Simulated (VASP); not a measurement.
# Mg63Si32 (a cell with a defect) in VASP: single point with PBEsol

Aim: the single point of Mg63Si32 (a cell with a defect) with PBEsol.

All numbers are computed with VASP 6.6.1; they aren't measurements. Logs are shortened: lines on timing, memory, paths and dates and some standing lists are left out, and cuts for length are marked.

## 1. The cell of the first run

The cell holds a defect, 95 atoms: a = 12.649 Å, b = 12.649 Å, c = 12.649 Å, α = 90.00°, β = 90.00°, γ = 90.00°.

## 2. Single point, PBEsol

Input file INCAR:

```
SYSTEM = Mg63Si32
PREC = Accurate
ENCUT = 520
EDIFF = 1E-6
ISMEAR = -1
SIGMA = 0.05
LREAL = Auto
LASPH = .TRUE.
NELM = 60
ALGO = Normal
ISIF = 2
LWAVE = .FALSE.
LCHARG = .FALSE.
GGA = PS
NELECT = 256.0
ISYM = 0
NBANDS = 180
```

Input file KPOINTS:

```
Automatic mesh
0
Gamma
  1 1 1
  0.25 0.25 0.25
```

Input file POSCAR:

```
Mg63Si32
1.0
   12.6494980000      0.0000000000      0.0000000000
    0.0000000000     12.6494980000      0.0000000000
    0.0000000000      0.0000000000     12.6494980000
Mg Si
63 32
Direct
    0.3753360000      0.1252080000      0.1251980000
    0.3752480000      0.1252920000      0.6253300000
    0.3751770000      0.6253430000      0.1253420000
    0.8752850000      0.1254200000      0.1254270000
    0.8750750000      0.1251310000      0.6254850000
    0.8750630000      0.6254220000      0.1251450000
    0.8752750000      0.6253050000      0.6252790000
    0.1261260000      0.3762400000      0.1270310000
    0.1252860000      0.3754220000      0.6282300000
    0.1257410000      0.8747030000      0.1240360000
    0.1251320000      0.8753190000      0.6225910000
    0.6245630000      0.3758920000      0.1240240000
    0.6252910000      0.3752120000      0.6226000000
    0.6244530000      0.8745950000      0.1264990000
    0.6247250000      0.8748590000      0.6278680000
    0.1261290000      0.1269890000      0.3762600000
    0.1257620000      0.1240080000      0.8747110000
    0.1253410000      0.6282490000      0.3754010000
    0.1250900000      0.6225670000      0.8753680000
    0.6246110000      0.1240490000      0.3758780000
    0.6244790000      0.1265040000      0.8746040000
    0.6252830000      0.6225740000      0.3752770000
    0.6246870000      0.6278910000      0.8748590000
    0.1252470000      0.1252230000      0.1253050000
    0.1255700000      0.1253200000      0.6253070000
    0.1255240000      0.6252560000      0.1253510000
    0.1411010000      0.6253470000      0.6254160000
    0.6247140000      0.1249300000      0.1250050000
    0.6245050000      0.1249810000      0.6250030000
    0.6244650000      0.6249590000      0.1250220000
    0.6095370000      0.6249140000      0.6249740000
    0.3781810000      0.3754380000      0.3754310000
    0.3724490000      0.3752770000      0.8754160000
    0.3724900000      0.8753560000      0.3752780000
    0.3777480000      0.8749090000      0.8749030000
    0.8769310000      0.3762440000      0.3762630000
    0.8738640000      0.3758590000      0.8747310000
    0.8739220000      0.8747380000      0.3758650000
    0.8763740000      0.8745480000      0.8745480000
    0.3751110000      0.3756610000      0.1253840000
    0.3753240000      0.3911760000      0.6254830000
    0.3748440000      0.8745680000      0.1250130000
    0.3747630000      0.8597350000      0.6249030000
    0.8751270000      0.3753050000      0.1253060000
    0.8752620000      0.3756140000      0.6252870000
    0.8748390000      0.8748210000      0.1249600000
    0.8748280000      0.8745200000      0.6249900000
    0.3751360000      0.1253740000      0.3756850000
    0.3748710000      0.1249330000      0.8746270000
    0.3752740000      0.6254060000      0.3912480000
    0.3747200000      0.6248750000      0.8596810000
    0.8751710000      0.1251970000      0.3754120000
    0.8748330000      0.1249150000      0.8748820000
    0.8752290000      0.6252370000      0.3756590000
    0.8748010000      0.6249160000      0.8746120000
    0.1263980000      0.3764490000      0.3764930000
    0.1235570000      0.3735940000      0.8768840000
    0.1235670000      0.8768400000      0.3736880000
    0.1259310000      0.8740890000      0.8741880000
    0.6267450000      0.3736740000      0.3737590000
    0.6239970000      0.3760640000      0.8741550000
    0.6240430000      0.8741140000      0.3760500000
    0.6261260000      0.8762180000      0.8762670000
    0.0000010000      0.0001720000      0.0002150000
    0.9990750000      0.0014020000      0.5001120000
    0.9990170000      0.5000510000      0.0014510000
    0.0020150000      0.5015320000      0.5015240000
    0.5003390000      0.0008550000      0.0008940000
    0.4992660000      0.9989240000      0.5008100000
    0.4992100000      0.5008240000      0.9989580000
    0.5053170000      0.4951320000      0.4951530000
    0.2499610000      0.2491610000      0.0014670000
    0.2514640000      0.2520650000      0.5015710000
    0.2506630000      0.7493520000      0.9989220000
    0.2449680000      0.7554260000      0.4951120000
    0.7500610000      0.2501130000      0.0002410000
    0.7513740000      0.2491590000      0.5001120000
    0.7506960000      0.7504330000      0.0008490000
    0.7488160000      0.7493320000      0.5007880000
    0.2499880000      0.0014390000      0.2492130000
    0.2507210000      0.9988720000      0.7493700000
    0.2514470000      0.5015480000      0.2521030000
    0.2449260000      0.4950500000      0.7554570000
    0.7500800000      0.0002000000      0.2501340000
    0.7507260000      0.0008080000      0.7504600000
    0.7513260000      0.5000780000      0.2492050000
    0.7487780000      0.5007910000      0.7493680000
    0.0003680000      0.2504490000      0.2505190000
    0.9990040000      0.2490220000      0.7506770000
    0.9989710000      0.7506260000      0.2490680000
    0.0017230000      0.7492550000      0.7493200000
    0.5005350000      0.2491100000      0.2491050000
    0.4992170000      0.2518060000      0.7493650000
    0.4992160000      0.7492940000      0.2518610000
    0.5046080000      0.7548160000      0.7548160000
```

Potentials or basis: VASP PAW PBE potentials, release 64 (Mg, Si).

Launch:

```console
$ cat potpaw_PBE.64/Mg/POTCAR potpaw_PBE.64/Si/POTCAR > POTCAR
$ mpirun -np 1 vasp_std > vasp.out
```

OUTCAR:

```text
SYSTEM = Mg63Si32
   PREC = Accurate
   ENCUT = 520
   EDIFF = 1E-6
   ISMEAR = -1
   LREAL = Auto
   LASPH = .TRUE.
   NELM = 60
   ISIF = 2
   GGA = PS
   NELECT = 256.0
   ISYM = 0

 ion  position               nearest neighbor table
   1  0.375  0.125  0.125-  92 2.72  72 2.72  80 2.73  68 2.73  28 3.15  24 3.16  40 3.17  48 3.17
                            49 3.17  42 3.17
   2  0.375  0.125  0.625-  73 2.73  93 2.74  69 2.74  81 2.74  29 3.15  49 3.15  48 3.16  25 3.16
                            43 3.36  41 3.36
   3  0.375  0.625  0.125-  82 2.73  94 2.74  70 2.74  74 2.74  42 3.15  30 3.15  26 3.16  40 3.16
                            51 3.36  50 3.36
   4  0.875  0.125  0.125-  76 2.74  84 2.74  64 2.74  88 2.74  44 3.16  24 3.16  52 3.16  53 3.17
                            28 3.17  46 3.17
   5  0.875  0.125  0.625-  89 2.72  65 2.72  77 2.72  85 2.73  53 3.15  52 3.16  45 3.17  25 3.17
                            29 3.17  47 3.17
   6  0.875  0.625  0.125-  66 2.72  90 2.72  86 2.73  78 2.73  46 3.15  44 3.16  26 3.17  54 3.17
                            55 3.17  30 3.17
   7  0.875  0.625  0.625-  67 2.73  91 2.73  79 2.74  87 2.74  47 3.15  55 3.15  54 3.16  45 3.16
                            31 3.36  27 3.36
   8  0.126  0.376  0.127-  88 2.74  82 2.74  72 2.75  66 2.75  40 3.15  26 3.15  56 3.16  57 3.16
                            44 3.18  24 3.18
   9  0.125  0.375  0.628-  83 2.68  89 2.74  67 2.75  73 2.75  57 3.15  45 3.16  25 3.16  27 3.17
[... 166 lines left out ...]
  94  0.499  0.749  0.252-  62 2.73   3 2.74  14 2.75  22 2.75  34 2.75  30 2.75  42 2.75  50 2.83

  95  0.505  0.755  0.755-  63 2.66  31 2.68  43 2.68  51 2.68  35 2.68  23 2.68  15 2.68

IMPORTANT INFORMATION: All symmetrisations will be switched off!
NOSYMM: (Re-)initialisation of all symmetry stuff for point group C_1.

----------------------------------------------------------------------------------------

                                     Primitive cell

  volume of cell :    2024.0436

  direct lattice vectors                    reciprocal lattice vectors
    12.649498000  0.000000000  0.000000000     0.079054521  0.000000000  0.000000000
     0.000000000 12.649498000  0.000000000     0.000000000  0.079054521  0.000000000
     0.000000000  0.000000000 12.649498000     0.000000000  0.000000000  0.079054521

  length of vectors
    12.649498000 12.649498000 12.649498000     0.079054521  0.079054521  0.079054521

  position of ions in fractional coordinates (direct lattice)
     0.375336000  0.125208000  0.125198000
     0.375248000  0.125292000  0.625330000
     0.375177000  0.625343000  0.125342000
     0.875285000  0.125420000  0.125427000
     0.875075000  0.125131000  0.625485000
     0.875063000  0.625422000  0.125145000
[... 87 lines left out ...]
     0.499216000  0.749294000  0.251861000
     0.504608000  0.754816000  0.754816000

  ion indices of the primitive-cell ions
   primitive index   ion index
                 1           1
                 2           2
                 3           3
                 4           4
                 5           5
                 6           6
[... 87 lines left out ...]
                94          94
                95          95

----------------------------------------------------------------------------------------

 KPOINTS: Automatic mesh

Automatic generation of k-mesh.
 Grid dimensions read from file:
 generate k-points for:    1    1    1

 Generating k-lattice:

  Cartesian coordinates                     Fractional coordinates (reciprocal lattice)
     0.079054521  0.000000000  0.000000000     1.000000000  0.000000000  0.000000000
     0.000000000  0.079054521  0.000000000     0.000000000  1.000000000  0.000000000
     0.000000000  0.000000000  0.079054521     0.000000000  0.000000000  1.000000000

  Length of vectors
   k-points           NKPTS =      4   k-points in BZ     NKDIM =      4   number of bands    NBANDS=    180
   number of dos      NEDOS =    301   number of ions     NIONS =     95
   total plane-waves  NPLWV = 884736
   dimension x,y,z NGX =    96 NGY =   96 NGZ =   96
   dimension x,y,z NGXF=   192 NGYF=  192 NGZF=  192
   ions per type =              63  32
   NGX,Y,Z   is equivalent  to a cutoff of  12.62, 12.62, 12.62 a.u.
   NGXF,Y,Z  is equivalent  to a cutoff of  25.23, 25.23, 25.23 a.u.
 SYSTEM =  Mg63Si32
   PREC   = accura    normal or accurate (medium, high low for compatibility)
   ISTART =      0    job   : 0-new  1-cont  2-samecut
   ICHARG =      2    charge: 1-file 2-atom 10-const
   ISPIN  =      1    spin polarized calculation?
   LNONCOLLINEAR =      F non collinear calculations
   LSORBIT =      F    spin-orbit coupling
   LASPH  =      T    aspherical Exc in radial PAW
   ENCUT  =  520.0 eV  38.22 Ry    6.18 a.u.  23.52 23.52 23.52*2*pi/ulx,y,z
   NELM   =     60;   NELMIN=  2; NELMDL= -5     # of ELM steps
   EDIFF  = 0.1E-05   stopping-criterion for ELM
   LREAL  =      T    real-space projection
   EDIFFG = 0.1E-04   stopping-criterion for IOM
   NSW    =      0    number of steps for IOM
   IBRION =     -1    ionic relax: 0-MD 1-quasi-New 2-CG
   NFREE  =      0    steps in history (QN), initial steepest desc. (CG)
   ISIF   =      2    stress and relaxation
   ISYM   =      0    0-nonsym 1-usesym 2-fastsym
   POTIM  = 0.5000    time-step for ionic-motion
   TEBEG  =    0.0;   TEEND  =   0.0 temperature during run
   PSTRESS=    0.0 pullay stress
   NELECT =     256.0000    total number of electrons
   NUPDOWN=      -1.0000    fix difference up-down
   EMIN   =  10.00;   EMAX   =-10.00  energy-range for DOS
   EFERMI =   0.00;   METHOD = LEGACY
   ISMEAR =    -1;   SIGMA  =   0.05  broadening in eV -4-tet -1-fermi 0-gaus
   EFERMI_NEDOS =   21; number of points for ismear=-14 and -15
   IALGO  =     38    algorithm
   IMIX   =      4    mixing-type and parameters
     AMIX     =   0.40;   BMIX     =  1.00
     AMIX_MAG =   1.60;   BMIX_MAG =  1.00
  volume/ion in A,a.u.               =      21.31       143.78
  Fermi-wavevector in a.u.,A,eV,Ry     =   0.821766  1.552913  9.188007  0.675299
  Thomas-Fermi vector in A             =   1.932983
   LORBIT       =      0    0 simple, 1 ext, 2 COOP (PROOUT), +10 PAW based schemes
   GGA     = PS    functional components
   LHFCALC =     F    Hartree Fock is set to
   AEXX    =    0.0000 exact exchange contribution
   IVDW    =     0    specifies the selected vdW correction
   LEPSILON=     F    determine dielectric tensor
   LRPA    =     F    only Hartree local field effects (RPA)
 non-spin polarized calculation
  energy-cutoff  :      520.00
  volume of cell :     2024.04
 maximum number of plane-waves:     54486
 NGX is ok and might be reduce to    96

 number of electron     255.9999996 magnetization

 Free energy of the ion-electron system (eV)
  ---------------------------------------------------
  ext. energy  EPLUGINS =         0.00000000
  ---------------------------------------------------
  free energy    TOTEN  =      -298.96879905 eV

  energy without entropy =     -298.95568404  energy(sigma->0) =     -298.96224155

 E-fermi :   3.6998     XC(G=0):  -8.8976

 val. band max:        3.4371234490   @ k =   0.2500  -0.2500   0.2500
 cond. band min:       3.9733840359   @ k =  -0.2500  -0.2500   0.2500
 fundamental gap:      0.5362605869
 Fermi energy:         3.6998131588

 k-point     1 :       0.2500    0.2500    0.2500
  band No.  band energies     occupation
      1      -5.4728      2.00000
      2      -5.1163      2.00000
      3      -5.1162      2.00000
      4      -5.0699      2.00000
      5      -4.7771      2.00000
      6      -4.7770      2.00000
[... 561 lines left out ...]
    139       4.8624      0.00000
    140       4.8997      0.00000
 [bands above 140 left out]

------------------------ aborting loop because EDIFF is reached ----------------------------------------

  FORCE on cell =-STRESS in cart. coord.  units (eV):
  Direction    XX          YY          ZZ          XY          YZ          ZX
  --------------------------------------------------------------------------------------
  -------------------------------------------------------------------------------------
  Total       11.8033994     11.8051564     11.7967924      0.0620627      0.0747426      0.0922967
  in kB        9.3432467      9.3446374      9.3380167      0.0491271      0.0591642      0.0730595
  external PRESSURE =       9.3419669 kB  Pullay stress =       0.0000000 kB

 VOLUME and BASIS-vectors are now :
 -----------------------------------------------------------------------------
  energy-cutoff  :      520.00
  volume of cell :     2024.04
      direct lattice vectors                 reciprocal lattice vectors
    12.649498000  0.000000000  0.000000000     0.079054521  0.000000000  0.000000000
     0.000000000 12.649498000  0.000000000     0.000000000  0.079054521  0.000000000
     0.000000000  0.000000000 12.649498000     0.000000000  0.000000000  0.079054521

 POSITION                                       TOTAL-FORCE (eV/Angst)
 -----------------------------------------------------------------------------------
      4.74781      1.58382      1.58369        -0.006442     -0.009146     -0.006579
      4.74670      1.58488      7.91011        -0.003640     -0.003254     -0.001916
      4.74580      7.91028      1.58551        -0.002369     -0.003432     -0.004094
     11.07192      1.58650      1.58659        -0.007153     -0.009353     -0.007244
     11.06926      1.58284      7.91207        -0.006740     -0.007698     -0.006140
     11.06911      7.91127      1.58302        -0.008705     -0.006102     -0.005395
[... 87 lines left out ...]
      6.31483      9.47819      3.18592        -0.001817      0.000454     -0.014250
      6.38304      9.54804      9.54804         0.000536     -0.001571     -0.001597
 -----------------------------------------------------------------------------------
    total drift:                                0.005623      0.006167      0.011061

  FREE ENERGIE OF THE ION-ELECTRON SYSTEM (eV)
  ---------------------------------------------------
  free  energy   TOTEN  =      -298.9687990548 eV

  energy  without entropy=     -298.9556840398  energy(sigma->0) =     -298.96224155
```

It took 32 min on 1 thread of Intel Xeon Platinum 8488C (Sapphire Rapids), shared host; peak memory 2.1 GiB.

What came out:

```
Free energy   : -298.9688 eV
Largest force : 0.028 eV/Å
```

Forces on the atoms (eV/Å):
```
Mg  -0.006 -0.009 -0.007
Mg  -0.004 -0.003 -0.002
Mg  -0.002 -0.003 -0.004
Mg  -0.007 -0.009 -0.007
Mg  -0.007 -0.008 -0.006
Mg  -0.009 -0.006 -0.005
Mg  -0.007 -0.005 -0.001
Mg  -0.009 -0.008 -0.012
Mg   0.000 -0.005 -0.004
Mg  -0.007  0.000 -0.003
Mg  -0.004 -0.010 -0.004
Mg   0.001 -0.009 -0.002
Mg  -0.012 -0.002 -0.005
Mg  -0.009 -0.012 -0.006
Mg  -0.003 -0.004 -0.013
Mg  -0.007 -0.013 -0.006
Mg  -0.007 -0.006  0.002
Mg  -0.003 -0.005 -0.001
Mg  -0.003 -0.007 -0.010
Mg   0.000 -0.005 -0.007
Mg  -0.010 -0.008 -0.009
Mg  -0.012 -0.006 -0.003
Mg  -0.003 -0.015 -0.001
Mg   0.009  0.006  0.003
Mg   0.007  0.006  0.000
Mg   0.006  0.001  0.005
Mg  -0.003  0.004  0.001
Mg   0.006  0.007  0.004
Mg   0.004  0.010  0.013
Mg   0.005  0.014  0.010
Mg   0.011  0.010  0.008
Mg  -0.006 -0.002  0.000
Mg  -0.005 -0.006 -0.011
Mg  -0.006 -0.010 -0.004
Mg  -0.014 -0.006 -0.003
Mg  -0.013 -0.009 -0.008
Mg  -0.002 -0.009  0.000
Mg  -0.004 -0.003 -0.007
Mg  -0.006 -0.010 -0.008
Mg   0.003  0.006  0.005
Mg   0.001 -0.003  0.000
Mg   0.014  0.006  0.010
Mg   0.011  0.008  0.011
Mg   0.005  0.012  0.004
Mg   0.006  0.007  0.002
Mg   0.003  0.006  0.004
Mg   0.012  0.006  0.013
Mg   0.003  0.005  0.005
Mg   0.013  0.013  0.004
Mg   0.004  0.002 -0.004
Mg   0.012  0.013  0.009
Mg   0.004  0.007  0.009
Mg   0.004  0.005  0.006
Mg   0.007  0.003  0.005
Mg   0.012  0.015  0.003
Mg   0.011  0.011  0.010
Mg   0.001  0.005  0.009
Mg   0.002  0.010  0.001
Mg   0.007  0.006  0.001
Mg   0.010  0.004  0.000
Mg   0.004  0.007  0.005
Mg   0.004  0.005  0.008
Mg   0.007  0.010  0.008
Si   0.004  0.004  0.002
Si   0.002 -0.001 -0.008
Si   0.004 -0.010 -0.001
Si  -0.014 -0.015 -0.014
Si  -0.008  0.016  0.016
Si  -0.006 -0.013  0.021
Si  -0.006  0.021 -0.014
Si   0.005  0.001  0.004
Si  -0.009  0.001 -0.001
Si  -0.016 -0.011 -0.015
Si   0.022 -0.006 -0.011
Si   0.005  0.005  0.005
Si   0.003  0.005  0.001
Si  -0.002  0.001 -0.009
Si   0.019 -0.007  0.018
Si  -0.013 -0.006  0.024
Si  -0.009 -0.002  0.001
Si   0.019 -0.011 -0.005
Si  -0.016 -0.016 -0.012
Si   0.006  0.004  0.007
Si   0.002  0.002  0.005
Si   0.017  0.018 -0.007
Si  -0.001 -0.011  0.001
Si  -0.011  0.022 -0.008
Si  -0.001 -0.001 -0.002
Si   0.001  0.007 -0.004
Si   0.004 -0.002  0.006
Si  -0.015  0.001  0.001
Si  -0.002  0.003  0.005
Si  -0.001 -0.013 -0.001
Si  -0.002  0.000 -0.014
Si   0.001 -0.002 -0.002
```

Levels at points of the mesh, in eV from the Fermi level:
| k point | band 125 | band 126 | band 127 | band 128 | band 129 | band 130 | band 131 | band 132 |
| --- | --- | --- | --- | --- | --- | --- | --- | --- |
| (0.25, 0.25, 0.25) | -0.50 | -0.50 | -0.26 | -0.26 | 0.28 | 0.28 | 0.31 | 0.93 |

Caveat: the cell carries a net charge on a neutralising background, which shifts energy and pressure; the cell is charged against a uniform background, so pressure and absolute levels hang on convention; the PAW data sets were made with another functional, which shifts forces and pressure a little.
